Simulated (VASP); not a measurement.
Set up this calculation in VASP 6.6.1, as the native input.

| Quantity | Value |
| --- | --- |
| Task | single point |
| Functional | r2SCAN |
| Potentials or basis | VASP PAW PBE potentials, release 64 (In_d, Sb) |
| Cutoff | 550 eV |
| k mesh | 4 × 4 × 4 |
| Occupations | fermi-dirac, width 0.01 eV |
| Spin | no spin polarisation |
| Dipole correction | no |
| Further INCAR settings | ALGO = Normal; EDIFF = 1e-06; NBANDS = 22 |

Crystal: InSb3.

```
CELL_PARAMETERS angstrom
0.00000 3.79455 3.85147
3.79455 0.00000 3.85147
3.79455 3.79455 0.00000
ATOMIC_POSITIONS crystal
In 0.00000 0.00000 0.00000
Sb 0.25000 0.25000 0.25000
Sb 0.75000 0.75000 0.75000
Sb 0.50000 0.50000 0.50000
```

One way to write it, as run:

POSCAR

```
InSb3
1.0
    0.0000000000      3.7945550000      3.8514733250
    3.7945550000      0.0000000000      3.8514733250
    3.7945550000      3.7945550000      0.0000000000
In Sb
1 3
Direct
    0.0000000000      0.0000000000      0.0000000000
    0.2500000000      0.2500000000      0.2500000000
    0.7500000000      0.7500000000      0.7500000000
    0.5000000000      0.5000000000      0.5000000000
```

INCAR.step1

```
  ALGO = Normal
  EDIFF = 1E-5
  ENCUT = 550
  GGA = PE
  GGA_COMPAT = F
  ISMEAR = -1
  LASPH = T
  LCHARG = F
  LREAL = F
  LWAVE = T
  NBANDS = 22
  NELM = 120
  PREC = Accurate
  SIGMA = 0.01
```

INCAR.step2

```
  ALGO = Normal
  EDIFF = 1E-6
  ENCUT = 550
  GGA_COMPAT = F
  ISIF = 2
  ISMEAR = -1
  ISTART = 1
  LASPH = T
  LCHARG = F
  LMIXTAU = T
  LREAL = F
  LWAVE = F
  METAGGA = R2SCAN
  NBANDS = 22
  NELM = 120
  PREC = Accurate
  SIGMA = 0.01
```

KPOINTS

```
k-points
0
Gamma
  4 4 4
```

Potentials or basis: VASP PAW PBE potentials, release 64 (In_d, Sb).

The run is started by

```bash
$ cat potpaw_PBE.64/In_d/POTCAR potpaw_PBE.64/Sb/POTCAR > POTCAR
$ cp INCAR.step1 INCAR
$ mpirun -np 1 vasp_std > vasp.out
$ cp INCAR.step2 INCAR
$ mpirun -np 1 vasp_std > vasp.out
```

It gave:

```json
{"Pressure": "-2.8 GPa", "Band gap on the k mesh": "zero (bands 14 and 15 overlap by 3.46 eV)"}
```

Caveat: the PAW data sets were made with another functional, which shifts forces and pressure a little; spin-orbit coupling is left out, which moves the levels of the heavy elements.

It took 3.1 min on 1 thread of Intel Xeon 8481C, with other jobs on the host, peak memory 0.3 GiB.
